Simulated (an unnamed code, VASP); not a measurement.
# One calculation of Ge, two programs

```
Ge
1.0
     0.00000    2.88085    2.88085
     2.88085    0.00000    2.88085
     2.88085    2.88085    0.00000
Ge
2
Direct
  0.00000 0.00000 0.00000
  0.25000 0.25000 0.25000
```

Alike in both runs: functional PBE; k mesh 12 × 12 × 12; occupations gaussian, width 0.1 eV; no spin polarisation.

The unnamed code relaxed the structure, and its values are those at the end. VASP's run is a single point on that final structure, the one shown.

```csv
,VASP,unnamed code
version,VASP 6.6.1,unnamed code
potentials or method,"VASP PAW PBE potentials, release 64 (Ge_d)","scalar-relativistic, plane waves, PAW"
plane-wave cutoff (eV),500,600
valence electrons in the cell,28,28
```

```csv
,VASP,unnamed code,unnamed code less VASP
gap on the k mesh at the Fermi level (eV),none,none,-
pressure (GPa),-0.1,0.0,+0.12
```

A gap of «none» marks a metal or a gap that the smearing closes. The functional is the same, so the differences come from potentials, cutoffs and numerics.

Run times:

|  | unnamed code | VASP |
| --- | --- | --- |
| wall time | 7.4 s | not given |
| run on | 4 threads | 1 core |
| processor | Intel Xeon 6975P-C (Granite Rapids) | Intel Xeon 8259CL |
| launch command | `dft run input.yaml --threads 4 --pin off --max-ram 11264MiB --backend cpu --events-out ev --progress --plain --runs-dir out` | `mpirun -np 1 vasp_std > vasp.out` |

Each run was timed once on a shared host, so it is rough. The unnamed code's time covers its whole relaxation, of 5 steps. The unnamed code was a development build. These times show the scale of the cost.
